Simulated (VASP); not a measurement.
Here is a VASP 6.6.1 calculation.

POSCAR

```
GaN
1.0
    0.0000000000      2.1814686643      2.1814686643
    2.2489367673     -0.0674681030      2.2489367673
    2.2489367673      2.2489367673     -0.0674681030
Ga N
1 1
Direct
    0.0000000000      0.0000000000      0.0000000000
    0.7500000000      0.7500000000      0.7500000000
```

INCAR.step1

```
SYSTEM = GaN
ALGO = Normal
EDIFF = 1E-5
ENCUT = 1460
GGA = PE
GGA_COMPAT = .FALSE.
ISMEAR = 0
LASPH = .TRUE.
LCHARG = .FALSE.
LREAL = .FALSE.
LWAVE = .TRUE.
NBANDS = 16
NELM = 120
PREC = Accurate
SIGMA = 0.05
```

Contents of INCAR.step2:

```
SYSTEM = GaN
ALGO = Normal
EDIFF = 1E-6
ENCUT = 1460
GGA_COMPAT = .FALSE.
ISIF = 2
ISMEAR = 0
ISTART = 1
LASPH = .TRUE.
LCHARG = .TRUE.
LELF = .TRUE.
LMIXTAU = .TRUE.
LREAL = .FALSE.
LVHAR = .TRUE.
LWAVE = .FALSE.
METAGGA = R2SCAN
NBANDS = 16
NELM = 120
PREC = Accurate
SIGMA = 0.05
```

KPOINTS

```
k-points
0
G
  10 10 10
  0 0 0
```

Potentials or basis: VASP PAW PBE potentials, release 64 (Ga_d, N_h).

Run with:

```console
$ cat potpaw_PBE.64/Ga_d/POTCAR potpaw_PBE.64/N_h/POTCAR > POTCAR
$ cp INCAR.step1 INCAR
$ mpirun -np 1 vasp_std > vasp.out
$ cp INCAR.step2 INCAR
$ mpirun -np 1 vasp_std > vasp.out
```

Question: Estimate the pressure.

Answer: 1.9 GPa.

Question: Predict the largest force.

Answer: 0.534 eV/Å.

Stress tensor (GPa, compression positive):
```
 1.65  0.00  0.00
 0.00  2.08 12.23
 0.00 12.23  2.08
```

Caveat: the cell differs from its parent crystal (strain -0.0600 x Voigt [0, 0, 0, 1, 0, 0]); the PAW data sets were made with another functional, which shifts forces and pressure a little.

Time and hardware: the r2SCAN single point behind this (2 atoms in its input) took 7.1 min of wall time on one MPI rank of Intel Xeon 6975P-C (Granite Rapids). The host was shared, so the time is rough.
